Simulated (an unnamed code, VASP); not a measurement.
## One calculation of NiO2, two programs

```
Ni O
1.0
     2.79878    0.00000    0.00000
    -1.39939    2.42382    0.00000
     0.00000    0.00000    4.61827
Ni O
1 2
Cartesian
  0.0000 0.0000 2.3091
  0.0000 1.6159 1.3576
  1.3994 0.8079 3.2707
```

Alike in both runs: task single point; functional LDA; k mesh 13 × 13 × 7; occupations gaussian, width 0.05 eV; collinear spin.

|  | VASP | unnamed code |
| --- | --- | --- |
| version | VASP 6.6.1 | unnamed code |
| potentials or method | VASP PAW LDA potentials, release 64 (Ni, O), cutoff 600 eV | scalar-relativistic, plane waves, PAW |
| valence electrons in the cell | 22 | 30 |

```csv
,VASP,unnamed code,unnamed code less VASP
rms of the force components (eV/Å),0.423,0.459,+0.0357
net moment per atom (μB),0.00,0.00,0.000
```

LDA's correlation is that of Perdew and Zunger in VASP and of Perdew and Wang (1992) in the unnamed code. Atom by atom the forces differ by 0.036 eV/Å (rms over components). VASP's potentials hold 22 valence electrons a cell and the unnamed code's 30, so a difference there can come from the potentials and not from the codes. The unnamed code's warnings: seeded moment not kept.

Time and hardware:

- unnamed code: 22 s of wall time on 2 threads of an Arm Neoverse V1, started by `dft run input.yaml --threads 2 --pin off --max-ram 6144MiB --backend cpu --events-out ev --progress --plain --runs-dir out`.

Each run was timed once on a shared host, so it is rough. A time includes anything else that the run computed. The unnamed code was a development build. These times show the scale of the cost.
